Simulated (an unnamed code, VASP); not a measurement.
One calculation of Hf2Si, two programs

File POSCAR:

```
Hf2Si
1.0
   -3.2558375624      3.2671089426      2.5817996185
    3.2696721442     -3.3036578502      2.6456923626
    3.2288684760      3.2766887639     -2.6281483337
Hf Si
4 2
Direct
    0.8375838124      0.6477639333      0.5011960718
    0.3444512279      0.8354640466      0.1810520348
    0.1611596586      0.3447014338      0.4963448871
    0.6450144328      0.1585558437      0.8048570565
    0.7609973863      0.7628270325      0.0135526970
    0.2570214359      0.2521287571     -0.0085572422
```

The input INCAR.step1:

```
PREC     = Accurate       # precision mode
ENCUT    = 520            # plane-wave cutoff, eV
ISMEAR   = 0              # smearing method
SIGMA    = 0.1            # smearing width, eV
LREAL    = False          # projectors in reciprocal space
LASPH    = True           # aspherical terms in the spheres
NELM     = 60             # most SCF steps
NBANDS   = 33             # bands
GGA      = PE             # functional
ALGO     = Normal         # electronic algorithm
EDIFF    = 1E-4           # SCF threshold, eV
LWAVE    = True           # write WAVECAR
LCHARG   = False          # write CHGCAR
```

The input INCAR.step2:

```
PREC     = Accurate       # precision mode
ENCUT    = 520            # plane-wave cutoff, eV
EDIFF    = 1E-6           # SCF threshold, eV
ISMEAR   = 0              # smearing method
SIGMA    = 0.1            # smearing width, eV
LREAL    = False          # projectors in reciprocal space
LASPH    = True           # aspherical terms in the spheres
NELM     = 60             # most SCF steps
ALGO     = Normal         # electronic algorithm
ISIF     = 2              # what is computed and relaxed
LWAVE    = False          # write WAVECAR
LCHARG   = False          # write CHGCAR
METAGGA  = R2SCAN         # meta-GGA
LMIXTAU  = True         
NBANDS   = 33             # bands
ISTART   = 1
```

The input KPOINTS:

```
Automatic mesh
0
Gamma
  8 8 6
```

Input for the unnamed code:

```yaml
crystal:
  lattice:
    - [-3.2558375624, 3.2671089426, 2.5817996185]
    - [3.2696721442, -3.3036578502, 2.6456923626]
    - [3.228868476, 3.2766887639, -2.6281483337]
  atoms:
    - { symbol: Hf, position: [0.8375838124, 0.6477639333, 0.5011960718] }
    - { symbol: Hf, position: [0.3444512279, 0.8354640466, 0.1810520348] }
    - { symbol: Hf, position: [0.1611596586, 0.3447014338, 0.4963448871] }
    - { symbol: Hf, position: [0.6450144328, 0.1585558437, 0.8048570565] }
    - { symbol: Si, position: [0.7609973863, 0.7628270325, 0.013552697] }
    - { symbol: Si, position: [0.2570214359, 0.2521287571, -0.0085572422] }
basis:
  ecutwfc: 500
kpoints:
  mp_grid: { grid: [8, 8, 6] }
hamiltonian:
  xc: r2scan
scf:
  occupations: { method: gaussian, width: 0.1 }
output:
  forces: true
  stress: true
  eigenvalues: true
```

Change from the starting cell: all atoms moved at random (sigma 0.04 Å), cell strained at random (1 %).

Alike in both runs: task single point; functional r2SCAN; k mesh 8 × 8 × 6; occupations gaussian, width 0.1 eV; no spin polarisation.

|  | VASP | unnamed code |
| --- | --- | --- |
| version | VASP 6.6.1 | unnamed code |
| potentials or method | VASP PAW PBE potentials, release 64 (Hf_pv, Si), cutoff 520 eV | scalar-relativistic, plane waves, PAW |
| valence electrons in the cell | 48 | 112 |

```csv
,VASP,unnamed code,unnamed code less VASP
gap on the k mesh at the Fermi level (eV),none,none,-
pressure (GPa),-0.1,0.4,+0.51
"traceless stress, the component that is largest in VASP (GPa)",3.19,3.18,-0.017
rms of the force components (eV/Å),0.408,0.409,+0.0011
```

VASP's potentials were made for PBE, not for r2SCAN. Atom by atom the forces differ by 0.005 eV/Å (rms over components). A gap of «none» marks a metal or a gap that the smearing closes. VASP's potentials hold 48 valence electrons a cell and the unnamed code's 112, so a difference there can come from the potentials and not from the codes.

Neither program's run includes spin-orbit coupling.

How long it took:

|  | unnamed code | VASP |
| --- | --- | --- |
| wall time | 275 s | not given |
| run on | 1 thread | 1 core |
| processor | virtual AMD Turin (Zen 5) | virtual AMD Turin |
| launch command | `dft run input.yaml --threads 1 --pin off --max-ram 2560MiB --backend cpu --events-out ev --progress --plain --runs-dir out` | `mpirun -np 1 vasp_std > vasp.out` |

Each run was timed once on a shared host, so it is rough. A time includes anything else that the run computed. The unnamed code was a development build. These times show the scale of the cost.
